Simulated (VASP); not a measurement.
# CdS (P6_3/mmc) in VASP: settings compared

CdS is run at these levels: PBE, PBEsol; tasks: dielectric tensor, vibrations by perturbation theory.

Program: VASP 6.6.1. These are calculated values, not measurements. Logs are shortened: lines on timing, memory, paths and dates and some standing lists are left out, and cuts for length are marked.

**1. The cell of the first run**

It takes space group P6_3/mmc (No. 194, hexagonal). Conventional cell: a = 3.841 Å, b = 3.841 Å, c = 6.445 Å, α = 90.00°, β = 90.00°, γ = 120.00°. Cd (site symmetry -3m) has 6 S at 2.74 Å and 2 Cd at 3.22 Å within 3.6 Å. Within 3.6 Å of S (site symmetry -6m2) lie 6 Cd at 2.74 Å.

**2. Dielectric tensor, PBE**

Contents of INCAR:

```
ALGO = Normal ; EDIFF = 1E-8
ENCUT = 520 ; GGA = PE
ISIF = 2 ; ISMEAR = 0
LASPH = True ; LCHARG = False
LEPSILON = True ; LREAL = False
LWAVE = False ; NELM = 100
PREC = Accurate ; SIGMA = 0.01
```

Contents of KPOINTS:

```
k-points
0
Gamma
  6 6 4
```

Contents of POSCAR:

```
CdS
1.0
    3.8410415901      0.0000000000      0.0000000000
   -1.9205207951      3.3264395940      0.0000000000
    0.0000000000      0.0000000000      6.4452706107
Cd S
2 2
Direct
    0.0000000000      0.0000000000      0.0000000000
    0.0000000000      0.0000000000      0.5000000000
    0.3333333333      0.6666666667      0.2500000000
    0.6666666667      0.3333333333      0.7500000000
```

Potentials or basis: VASP PAW PBE potentials, release 64 (Cd, S).

The run is started by

```console
$ cat potpaw_PBE.64/Cd/POTCAR potpaw_PBE.64/S/POTCAR > POTCAR
$ mpirun -np 1 vasp_std > vasp.out
```

OUTCAR:

```text
EDIFF = 1E-8
   ENCUT = 520
   GGA = PE
   ISIF = 2
   ISMEAR = 0
   LASPH = True
   LEPSILON = True
   LREAL = False
   NELM = 100
   PREC = Accurate

 ion  position               nearest neighbor table
   1  0.000  0.000  0.000-   3 2.74   4 2.74   4 2.74   3 2.74   4 2.74   3 2.74   2 3.22   2 3.22

   2  0.000  0.000  0.500-   3 2.74   4 2.74   4 2.74   3 2.74   4 2.74   3 2.74   1 3.22   1 3.22

   3  0.333  0.667  0.250-   1 2.74   2 2.74   1 2.74   2 2.74   1 2.74   2 2.74
   4  0.667  0.333  0.750-   1 2.74   2 2.74   1 2.74   2 2.74   1 2.74   2 2.74

  LATTYP: Found a hexagonal cell.
 ALAT       =     3.8410415901
 C/A-ratio  =     1.6780007348

  Lattice vectors:

 A1 = (   3.8410415901,   0.0000000000,   0.0000000000)
 A2 = (  -1.9205207951,   3.3264395940,   0.0000000000)
 A3 = (   0.0000000000,   0.0000000000,   6.4452706107)

Analysis of symmetry for initial positions (statically):
=====================================================================
 Subroutine PRICEL returns:
 Original cell was already a primitive cell.

 Routine SETGRP: Setting up the symmetry group for a
 hexagonal supercell.

 Subroutine GETGRP returns: Found 24 space group operations
 (whereof 12 operations were pure point group operations)
 out of a pool of 24 trial point group operations.

The static configuration has the point symmetry D_3d.
 The point group associated with its full space group is D_6h.

Analysis of symmetry for dynamics (positions and initial velocities):
=====================================================================
 Subroutine PRICEL returns:
 Original cell was already a primitive cell.

 Routine SETGRP: Setting up the symmetry group for a
 hexagonal supercell.

 Subroutine GETGRP returns: Found 24 space group operations
 (whereof 12 operations were pure point group operations)
 out of a pool of 24 trial point group operations.

The dynamic configuration has the point symmetry D_3d.
 The point group associated with its full space group is D_6h.

 Subroutine INISYM returns: Found 24 space group operations
 (whereof 12 operations are pure point group operations),
 and found     1 'primitive' translations

----------------------------------------------------------------------------------------

                                     Primitive cell

  volume of cell :      82.3512

  direct lattice vectors                    reciprocal lattice vectors
     3.841041590  0.000000000  0.000000000     0.260346048  0.150310861  0.000000000
    -1.920520795  3.326439594  0.000000000     0.000000000  0.300621722  0.000000000
     0.000000000  0.000000000  6.445270611     0.000000000  0.000000000  0.155152524

  length of vectors
     3.841041590  3.841041590  6.445270611     0.300621722  0.300621722  0.155152524

  position of ions in fractional coordinates (direct lattice)
     0.000000000  0.000000000  0.000000000
     0.000000000  0.000000000  0.500000000
     0.333333333  0.666666667  0.250000000
     0.666666667  0.333333333  0.750000000

  ion indices of the primitive-cell ions
   primitive index   ion index
                 1           1
                 2           2
                 3           3
                 4           4

----------------------------------------------------------------------------------------

 KPOINTS: k-points

Automatic generation of k-mesh.
 Grid dimensions read from file:
 generate k-points for:    6    6    4

 Generating k-lattice:
[... 81 lines left out ...]
  Thomas-Fermi vector in A             =   2.376823
   LORBIT       =      0    0 simple, 1 ext, 2 COOP (PROOUT), +10 PAW based schemes
   GGA     = PE    functional components
   LHFCALC =     F    Hartree Fock is set to
   AEXX    =    0.0000 exact exchange contribution
   IVDW    =     0    specifies the selected vdW correction
   LEPSILON=     T    determine dielectric tensor
   LRPA    =     F    only Hartree local field effects (RPA)
 non-spin polarized calculation
 Gauss-broadening in eV      SIGMA  =   0.01
  energy-cutoff  :      520.00
  volume of cell :       82.35
 maximum number of plane-waves:      2228
 NGX is ok and might be reduce to    30

--------------------------------------- Ionic step        1  -------------------------------------------

 number of electron      36.0000009 magnetization

 E-fermi :   2.9756     XC(G=0): -10.3447

 val. band max:        2.9006025506   @ k =   0.0000   0.0000   0.0000
 cond. band min:       3.5346034176   @ k =   0.0000   0.0000   0.0000
 fundamental gap:      0.6340008671
 Fermi energy:         2.9755871057

 k-point     1 :       0.0000    0.0000    0.0000
  band No.  band energies     occupation
      1      -9.9275      2.00000
      2      -8.8543      2.00000
      3      -5.1949      2.00000
      4      -5.1381      2.00000
      5      -5.1381      2.00000
      6      -4.8358      2.00000
[... 514 lines left out ...]
     21       7.2919      0.00000
     22       7.2919      0.00000

  FORCE on cell =-STRESS in cart. coord.  units (eV):
  Direction    XX          YY          ZZ          XY          YZ          ZX
  --------------------------------------------------------------------------------------
  -------------------------------------------------------------------------------------
  Total        1.1508422      1.1508422      1.0649315     -0.0000000      0.0000000      0.0000000
  in kB       22.3901268     22.3901268     20.7186979     -0.0000000      0.0000000      0.0000000
  external PRESSURE =      21.8329838 kB  Pullay stress =       0.0000000 kB

 VOLUME and BASIS-vectors are now :
 -----------------------------------------------------------------------------
  energy-cutoff  :      520.00
  volume of cell :       82.35
      direct lattice vectors                 reciprocal lattice vectors
     3.841041590  0.000000000  0.000000000     0.260346048  0.150310861  0.000000000
    -1.920520795  3.326439594  0.000000000     0.000000000  0.300621722  0.000000000
     0.000000000  0.000000000  6.445270611     0.000000000  0.000000000  0.155152524

 POSITION                                       TOTAL-FORCE (eV/Angst)
 -----------------------------------------------------------------------------------
      0.00000      0.00000      0.00000        -0.000000      0.000000     -0.000000
      0.00000      0.00000      3.22264        -0.000000      0.000000     -0.000000
     -0.00000      2.21763      1.61132        -0.000000      0.000000     -0.000000
      1.92052      1.10881      4.83395         0.000000     -0.000000      0.000000
 -----------------------------------------------------------------------------------
    total drift:                               -0.000000      0.000000     -0.000000

  FREE ENERGIE OF THE ION-ELECTRON SYSTEM (eV)
  ---------------------------------------------------
  free  energy   TOTEN  =       -11.5680867521 eV

  energy  without entropy=      -11.5680867521  energy(sigma->0) =      -11.56808675

 HEAD OF MICROSCOPIC STATIC DIELECTRIC TENSOR (INDEPENDENT PARTICLE, excluding Hartree and local field effects)
 ------------------------------------------------------
          10.939339    -0.000000     0.000000
          -0.000000    10.939339     0.000000
           0.000000    -0.000000    10.686675
 ------------------------------------------------------

 Free energy of the ion-electron system (eV)
  ---------------------------------------------------
  ---------------------------------------------------
  free energy    TOTEN  =        -2.32142773 eV

  energy without entropy =       -2.32142773

------------------------ aborting loop because EDIFF is reached ----------------------------------------

--------------------------------------- Ionic step        2  -------------------------------------------

------------------------ aborting loop because EDIFF is reached ----------------------------------------

--------------------------------------- Ionic step        3  -------------------------------------------

 Free energy of the ion-electron system (eV)
  ---------------------------------------------------
  ---------------------------------------------------
  free energy    TOTEN  =        -2.23216694 eV

  energy without entropy =       -2.23216694

------------------------ aborting loop because EDIFF is reached ----------------------------------------

 PIEZOELECTRIC TENSOR FIELD DIRECTION 3  (e Angst)
 -----------------------------------------------------------------------------
     0.00233 -0.00000  0.00000           ( -0.00001  0.00000  0.00000)
    -0.00000  0.00233 -0.00000           (  0.00000 -0.00001 -0.00000)
     0.00000 -0.00000  0.00038           (  0.00000 -0.00000  0.00001)

 PIEZOELECTRIC TENSOR FIELD DIRECTION 3  (C/m^2)
 -----------------------------------------------------------------------------
     0.00045 -0.00000  0.00000
    -0.00000  0.00045 -0.00000
     0.00000 -0.00000  0.00007

 MACROSCOPIC STATIC DIELECTRIC TENSOR (including local field effects in DFT)
 ------------------------------------------------------
          10.637963    -0.000000     0.000000
          -0.000000    10.637963     0.000000
           0.000000     0.000000    10.285408
 ------------------------------------------------------

 PIEZOELECTRIC TENSOR (including local field effects)  for field in x, y, z        (e  Angst)
          XX          YY          ZZ          XY          YZ          ZX
  --------------------------------------------------------------------------------
  x     0.00000     0.00000     0.00000     0.00000     0.00000     0.00000
  y     0.00000     0.00000     0.00000     0.00000     0.00000     0.00000
  z     0.00000     0.00000     0.00000     0.00000     0.00000     0.00000

 PIEZOELECTRIC TENSOR (including local field effects)  for field in x, y, z        (C/m^2)
          XX          YY          ZZ          XY          YZ          ZX
  --------------------------------------------------------------------------------
  x     0.00000     0.00000     0.00000     0.00000     0.00000     0.00000
  y     0.00000     0.00000     0.00000     0.00000     0.00000     0.00000
  z     0.00000     0.00000     0.00000     0.00000     0.00000     0.00000

 BORN EFFECTIVE CHARGES (including local field effects) (in |e|, cummulative output)
 ---------------------------------------------------------------------------------
 ion    1
    1     2.97206    -0.00000     0.00000
    2    -0.00000     2.97206     0.00000
    3     0.00000    -0.00000     3.10848
 ion    2
    1     2.97206    -0.00000    -0.00000
    2    -0.00000     2.97206    -0.00000
    3    -0.00000     0.00000     3.10848
 ion    3
    1    -2.97206     0.00000     0.00000
    2     0.00000    -2.97206     0.00000
    3    -0.00000     0.00000    -3.10848
 ion    4
    1    -2.97206     0.00000     0.00000
    2     0.00000    -2.97206     0.00000
    3    -0.00000     0.00000    -3.10848
```

Run time: 4.6 min. Hardware: 1 thread of Intel Xeon Platinum 8488C (Sapphire Rapids), shared host; peak memory 0.35 GiB.

Results:

| Item | Value |
| --- | --- |
| Band gap on the k mesh | 0.63 eV |
| Electronic dielectric tensor (diagonal) | 10.64, 10.64, 10.29 |
| Born charges (mean of the diagonal) | Cd +3.02; S -3.02 e |

Levels at points of the mesh, in eV from the valence-band top:
```
           k point  band 16  band 17  band 18  band 19  band 20  band 21
(0.00, 0.00, 0.00)    -0.76     0.00     0.00     0.63     3.45     6.75
(0.50, 0.00, 0.00)    -2.08    -1.50    -0.05     2.54     3.77     3.79
(0.00, 0.00, 0.50)    -0.36    -0.36    -0.36     3.06     3.06     6.80
(0.50, 0.00, 0.50)    -1.35    -1.18    -1.18     2.10     2.10     5.90
```

Electronic dielectric tensor:
```
10.64  0.00  0.00
 0.00 10.64  0.00
 0.00  0.00 10.29
```

Born effective charge tensors (e):
atom 1, Cd
```
2.97 0.00 0.00
0.00 2.97 0.00
0.00 0.00 3.11
```
atom 2, Cd
```
2.97 0.00 0.00
0.00 2.97 0.00
0.00 0.00 3.11
```
atom 3, S
```
-2.97  0.00  0.00
 0.00 -2.97  0.00
 0.00  0.00 -3.11
```
atom 4, S
```
-2.97  0.00  0.00
 0.00 -2.97  0.00
 0.00  0.00 -3.11
```

Caveat: the gap is small at this level, which inflates the dielectric constant; semilocal functionals underestimate gaps, and a narrow one can read as zero. A k mesh can miss the band edges.

(Continued in part 2 of 2.)
